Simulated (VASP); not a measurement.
Runs of VASP 6.6.1 on Fe. The structure is that of space group Fd-3m (No. 227), or close to it. The cells are those of the table. 

```csv
potentials or basis,cell,cutoff (eV),second run,gap on the mesh (eV),pressure (GPa)
"VASP PAW PBE potentials, release 64 (Fe)","a = 3.630 Å, angles 60.0°, 2 atoms",520,-,none,-12.3
"VASP PAW PBE potentials, release 64 (Fe)","a = 3.496 Å, angles 60.0°, 2 atoms",520,-,none,(b)
"VASP PAW PBE potentials, release 64 (Fe)","a = 3.400 Å, angles 60.0°, 2 atoms",520,-,none,(a)
"VASP PAW PBE potentials, release 64 (Fe_sv)","a = 3.350 Å, angles 60.0°, 2 atoms",600,valence_matched,none,21.0
"VASP PAW PBE potentials, release 64 (Fe)","a = 3.542 Å, angles 60.0°, 2 atoms",520,-,none,-5.5
"VASP PAW PBE potentials, release 64 (Fe)","a = 3.350 Å, angles 60.0°, 2 atoms",520,-,none,21.3
"VASP PAW PBE potentials, release 64 (Fe_sv)","a = 3.448 Å, angles 60.0°, 2 atoms",600,valence_matched,none,3.9
"VASP PAW PBE potentials, release 64 (Fe_sv)","a = 3.400 Å, angles 60.0°, 2 atoms",600,valence_matched,none,11.5
```

Alike in all rows: task single point; level BLYP; no spin polarisation; k mesh 12 × 12 × 12; smearing fermi-dirac 0.1 eV.

Fill in the values left out.

(a) 12.3; (b) -0.8.

Caveats: the PAW data sets were made with another functional, which shifts forces and pressure a little; the run has no spin polarisation.

A gap of «none» marks levels without a gap at the run's occupations.

The runs don't all hold the same shells in valence.

Run times: 8 timed runs behind this (BLYP single point; inputs of 2 atoms) took 36 to 76 s of wall time each (median 65 s), on one MPI rank of AMD EPYC 9R45 (Zen 5) or Intel Xeon Platinum 8259CL (Skylake/Cascade Lake). Launch command: `mpirun -np 1 vasp_std > vasp.out`. The hosts were shared with other jobs, which can slow a run.
